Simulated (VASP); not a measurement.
Crystal: As.

```
CELL_PARAMETERS angstrom
2.61305 0.00000 0.00000
0.00000 2.61305 0.00000
0.00000 0.00000 2.61305
ATOMIC_POSITIONS crystal
As 0.00000 0.00000 0.00000
```

This isn't the form of As at room conditions, which is rhombohedral.

| Property | Result |
| --- | --- |
| Program | VASP 6.6.1 |
| Task | relaxation of cell and atoms |
| Functional | r2SCAN |
| Potentials or basis | VASP PAW PBE potentials, release 64 (As) |
| Cutoff | 550 eV |
| k mesh | 8 × 8 × 8 |
| Occupations | gaussian, width 0.1 eV |
| Spin | no spin polarisation |

At the start: pressure 11.7 GPa; volume 17.84 Å³/atom.

How do energy, volume and symmetry change on relaxing?

Over 3 steps the energy falls by 78.8 meV/atom and the volume is 20.11 Å³/atom (+12.7 %); space group Pm-3m (No. 221, to 0.1 Å) before and after.

The path:
| step | energy change (eV) | largest force (eV/Å) | pressure (GPa) | volume (Å³) |
| --- | --- | --- | --- | --- |
| 1 | 0.0000 | 0.0000 | 11.73 | 17.84 |
| 2 | -0.0555 | 0.0000 | -5.16 | 21.43 |
| 3 | -0.0788 | 0.0000 | -0.14 | 20.11 |

Final structure:
```
CELL_PARAMETERS angstrom
2.71919 0.00000 0.00000
0.00000 2.71919 0.00000
0.00000 0.00000 2.71919
ATOMIC_POSITIONS crystal
As 0.00000 0.00000 0.00000
```

Caveat: the PAW data sets were made with another functional, which shifts forces and pressure a little; an odd number of electrons without spin polarisation forces a metal; a magnetic or distorted state may lie lower.

The r2SCAN cell relaxation behind this took 64 s of wall time on one MPI rank of Intel Xeon (Emerald Rapids). Launch command: `mpirun -np 1 vasp_std > vasp.out`. The host was shared, so the time is rough.
